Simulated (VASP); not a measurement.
Crystal: Ca3Sn2N.

```
Ca Sn N
1.0
     6.55351    0.00000    0.00000
    -3.27675    5.67550    0.00000
     0.00000    0.00000    3.59756
Ca Sn N
3 2 1
Direct
  0.50000 0.00000 0.50000
  0.50000 0.50000 0.50000
  0.00000 0.50000 0.50000
  0.33333 0.66667 0.00000
  0.66667 0.33333 0.00000
  0.00000 0.00000 0.00000
```

The cell was generated, and may not be a known phase.

| Item | Value |
| --- | --- |
| Program | VASP 6.6.1 |
| Task | relaxation of cell and atoms |
| Functional | PBE |
| Potentials or basis | VASP PAW PBE potentials, release 64 (Ca_sv, Sn_d, N_h) |
| Cutoff | 1330 eV |
| k mesh | 3 × 3 × 6 |
| Occupations | gaussian, width 0.1 eV |
| Spin | no spin polarisation |

At the start: pressure 35.3 GPa; volume 22.30 Å³/atom.

Task: How do energy, volume and symmetry change on relaxing?

Result: Over 13 steps the energy falls by 1215.0 meV/atom and the volume is 33.61 Å³/atom (+50.7 %); space group P6/mmm (No. 191, to 0.1 Å) before and after.

Step by step:
```
step  energy change (eV)  largest force (eV/Å)  pressure (GPa)  volume (Å³)
   1              0.0000                0.0000           35.30       133.81
   2             -6.8161                0.0000           -2.68       251.98
   3             -7.0898                0.0000            0.39       217.11
   4             -7.0997                0.0000           -0.39       223.52
   5             -7.1002                0.0000           -0.15       221.43
   6             -7.1348                0.0000           -0.22       219.73
   7             -7.2347                0.0000           -0.39       214.35
   8             -7.2585                0.0000           -0.78       202.39
   9             -7.2734                0.0000           -0.76       206.25
  10             -7.2710                0.0000           -0.58       210.39
  11             -7.2772                0.0000           -0.67       208.42
  12             -7.2844                0.0000            0.47       197.38
  13             -7.2899                0.0000           -0.01       201.65
```

Final structure:
```xyz
6
Lattice="6.9077 0.0000 0.0000 -3.4539 5.9823 0.0000 0.0000 0.0000 4.8798" Properties=species:S:1:pos:R:3 pbc="T T T"
Ca    3.4539    0.0000    2.4399
Ca    1.7269    2.9911    2.4399
Ca   -1.7269    2.9911    2.4399
Sn    0.0000    3.9882    0.0000
Sn    3.4539    1.9941    0.0000
N     0.0000    0.0000    0.0000
```

Caveat: the k points lie up to 0.35 Å⁻¹ apart in the final cell, too coarse for converged energies and pressures of a metal; the volume moved by over 15 % at a fixed basis, so the end points are rough.

The PBE cell relaxation behind this (6 atoms in its input) needed 1.7 h on one MPI rank of AMD EPYC 7R43 (Zen 3). Command: `mpirun -np 1 vasp_std > vasp.out`. The host was shared, so the time is rough.
